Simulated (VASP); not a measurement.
Input of a VASP 6.6.1 run:

INCAR

```
SYSTEM = Ga3Bi2N3
PREC = Accurate
ENCUT = 600
EDIFF = 1E-6
ISMEAR = 0
SIGMA = 0.15
LREAL = .False.
LASPH = .True.
NELM = 120
ALGO = Normal
ISIF = 2
LWAVE = .False.
LCHARG = .True.
GGA = PE
LELF = .True.
LVHAR = .True.
NBANDS = 52
GGA_COMPAT = .False.
```

Contents of KPOINTS:

```
Automatic mesh
0
Gamma
  3 3 3
  0 0 0
```

Contents of POSCAR:

```
Ga3Bi2N3
1.0
   -2.4707553928      2.4707553928      5.6187399991
    2.4707553928     -2.4707553928      5.6187399991
    2.4707553928      2.4707553928     -5.6187399991
Ga Bi N
3 2 3
Direct
    0.5000000000      0.0000000000      0.5000000000
    0.0000000000      0.5000000000      0.5000000000
    0.0000000000      0.0000000000      0.0000000000
    0.7500000000      0.2500000000      0.5000000000
    0.2500000000      0.7500000000      0.5000000000
    0.1892647718      0.1892647718      0.0000000000
    0.8107352282      0.8107352282      0.0000000000
    0.5000000000      0.5000000000      0.0000000000
```

Potentials or basis: VASP PAW PBE potentials, release 64 (Ga_d, Bi_d, N).

The run is started by

```bash
$ cat potpaw_PBE.64/Ga_d/POTCAR potpaw_PBE.64/Bi_d/POTCAR potpaw_PBE.64/N/POTCAR > POTCAR
$ mpirun -np 1 vasp_std > vasp.out
```

Problem. Estimate the band gap on the k mesh.

Solution. Zero (bands 42 and 43 overlap by 0.42 eV).

Problem. What does it give for the largest force?

Solution. 0.068 eV/Å.

Problem. What does it give for the pressure?

Solution. 0.1 GPa.

Stress tensor (GPa, compression positive):
```
-0.13  0.00  0.00
 0.00 -0.13  0.00
 0.00  0.00  0.59
```

Caveat: the k points lie up to 0.46 Å⁻¹ apart; spin-orbit coupling is left out, which moves the levels of the heavy elements.

Timing: the PBE single point behind this (8 atoms in its input) took 2.8 min (wall time) on one MPI rank of Intel Xeon 8481C. The host was shared with other jobs, which can slow a run.
